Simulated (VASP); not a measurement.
**SnO: single point with PBE**

The system is SnO.

```
Sn O
1.0
     0.00000    5.41643    5.41643
     5.41643    0.00000    5.41643
     5.41643    5.41643    0.00000
Sn O
8 8
Direct
  0.99769 0.99433 0.00240
  0.00845 0.99445 0.50122
  0.99702 0.49599 0.01862
  0.01867 0.50908 0.47958
  0.48544 0.00430 0.99704
  0.49580 0.99413 0.49835
  0.51299 0.49171 0.99025
  0.48039 0.51437 0.51611
  0.12338 0.12255 0.09733
  0.14779 0.12650 0.59780
  0.14359 0.65328 0.11288
  0.10004 0.60730 0.66158
  0.66382 0.10182 0.19473
  0.55066 0.13417 0.63252
  0.61150 0.60459 0.12761
  0.68549 0.66199 0.54906
```

| Item | Value |
| --- | --- |
| Program | VASP 6.6.1 |
| Task | single point |
| Functional | PBE |
| Potentials or basis | VASP PAW PBE potentials, release 64 (Sn_d, O) |
| Cutoff | 520 eV |
| k mesh | 2 × 2 × 2 |
| Occupations | fermi-dirac, width 0.026 eV |
| Spin | no spin polarisation |
| Dipole correction | no |
| Further INCAR settings | LREAL = Auto; ALGO = Normal; EDIFF = 1e-06; NBANDS = 94 |

| Quantity | Value |
| --- | --- |
| Pressure | 1.4 GPa |
| Largest force | 1.173 eV/Å |
| Band gap on the k mesh | zero (bands 80 and 81 overlap by 0.75 eV) |

Forces on the atoms (eV/Å):
```
Sn  -0.049 -0.756  0.312
Sn   0.254 -0.085  0.042
Sn  -0.020 -0.234 -0.318
Sn  -0.239  0.425  0.058
Sn  -0.116 -0.136  0.140
Sn   0.530  0.511 -0.913
Sn  -0.090  0.096 -0.210
Sn  -0.371  0.017 -0.014
O   -0.288  0.357  0.150
O   -0.714 -0.288 -0.002
O   -0.140  0.580  0.264
O    0.435  0.280  0.059
O    0.238 -0.628  0.639
O    0.219  0.354 -0.187
O   -0.045 -0.468 -0.013
O    0.394 -0.026 -0.006
```

Stress tensor (GPa, compression positive):
```
 1.05  0.44 -0.63
 0.44  1.16  0.20
-0.63  0.20  2.02
```

Levels at points of the mesh, in eV from the Fermi level:
| k point | band 76 | band 77 | band 78 | band 79 | band 80 | band 81 | band 82 | band 83 | band 84 | band 85 |
| --- | --- | --- | --- | --- | --- | --- | --- | --- | --- | --- |
| (0.00, 0.00, 0.00) | -2.40 | -2.22 | -1.37 | -0.92 | -0.75 | -0.63 | -0.31 | 0.59 | 1.24 | 1.31 |
| (0.50, 0.00, 0.00) | -1.76 | -1.48 | -1.24 | -0.69 | -0.02 | 0.02 | 0.41 | 0.74 | 0.89 | 1.50 |
| (0.00, 0.50, 0.00) | -1.72 | -1.61 | -1.16 | -0.73 | -0.07 | 0.12 | 0.49 | 0.73 | 1.15 | 1.46 |
| (0.00, 0.00, 0.50) | -1.90 | -1.65 | -1.09 | -0.70 | -0.24 | 0.26 | 0.46 | 0.75 | 1.26 | 1.51 |
| (0.50, 0.50, 0.50) | -1.82 | -1.55 | -1.34 | -1.01 | -0.45 | 0.12 | 0.54 | 0.83 | 1.27 | 1.49 |
| (0.50, 0.50, 0.00) | -1.95 | -1.59 | -1.29 | -0.71 | 0.12 | 0.63 | 0.95 | 1.18 | 1.47 | 1.52 |
| (0.00, 0.50, 0.50) | -1.88 | -1.64 | -1.49 | -0.33 | -0.22 | 0.86 | 0.96 | 1.23 | 1.51 | 1.73 |
| (0.50, 0.00, 0.50) | -1.83 | -1.76 | -1.43 | -0.74 | 0.10 | 0.66 | 1.01 | 1.19 | 1.45 | 1.80 |

It took 5.3 min on 1 thread of Intel(R) Xeon(R) 6975P-C (Granite Rapids), on a shared host, peak memory 0.54 GiB.

Caveat: the k points lie up to 0.50 Å⁻¹ apart, too coarse for converged energies and pressures of a metal; the atoms stand as in a frame of molecular dynamics; the structure was generated, so it needn't be the stable form of SnO; semilocal functionals underestimate gaps, and a narrow one can read as zero; spin-orbit coupling is left out, which moves the levels of the heavy elements; forces of over 1 eV/Å act on the atoms, so gaps and moduli don't describe the material at rest.
